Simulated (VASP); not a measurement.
Here is a VASP 6.6.1 calculation.

POSCAR

```
Br
1.0
   -1.8748213954      1.8748213954      1.8748213954
    1.8748213954     -1.8748213954      1.8748213954
    1.8748213954      1.8748213954     -1.8748213954
Br
1
Direct
    0.0000000000      0.0000000000      0.0000000000
```

Contents of INCAR.step1:

```
PREC = Accurate ; ENCUT = 550
ISMEAR = -1 ; SIGMA = 0.02
LREAL = False ; LASPH = True
NELM = 120 ; GGA = PE
ALGO = Normal ; EDIFF = 1E-5
LWAVE = True ; LCHARG = False
GGA_COMPAT = False ; IBRION = 2
ISIF = 3 ; EDIFFG = -0.005
NELMIN = 4 ; NSW = 100
```

File INCAR.step2:

```
PREC = Accurate ; ENCUT = 550
EDIFF = 1E-7 ; ISMEAR = -1
SIGMA = 0.02 ; LREAL = False
LASPH = True ; NELM = 120
ALGO = Normal ; ISIF = 3
LWAVE = False ; LCHARG = False
METAGGA = R2SCAN ; LMIXTAU = True
IBRION = 2 ; NSW = 60
EDIFFG = -0.03 ; ISTART = 1
GGA_COMPAT = False ; NELMIN = 4
```

KPOINTS

```
regular mesh
0
Gamma
  9 9 9
```

Potentials or basis: VASP PAW PBE potentials, release 64 (Br).

Command:

```bash
$ cat potpaw_PBE.64/Br/POTCAR > POTCAR
$ cp INCAR.step1 INCAR
$ mpirun -np 1 vasp_std > vasp.out
$ cp INCAR.step2 INCAR
$ mpirun -np 1 vasp_std > vasp.out
```

(1) Predict the band gap on the k mesh.

Results:

(1) zero (an odd number of electrons rules out a gap without spin polarisation).

Caveat: an odd number of electrons without spin polarisation forces a metal; a magnetic or distorted state may lie lower.

Timing: the r2SCAN cell relaxation behind this took 47 s (wall time) on one MPI rank of Intel Xeon 8481C. The host was shared with other jobs.
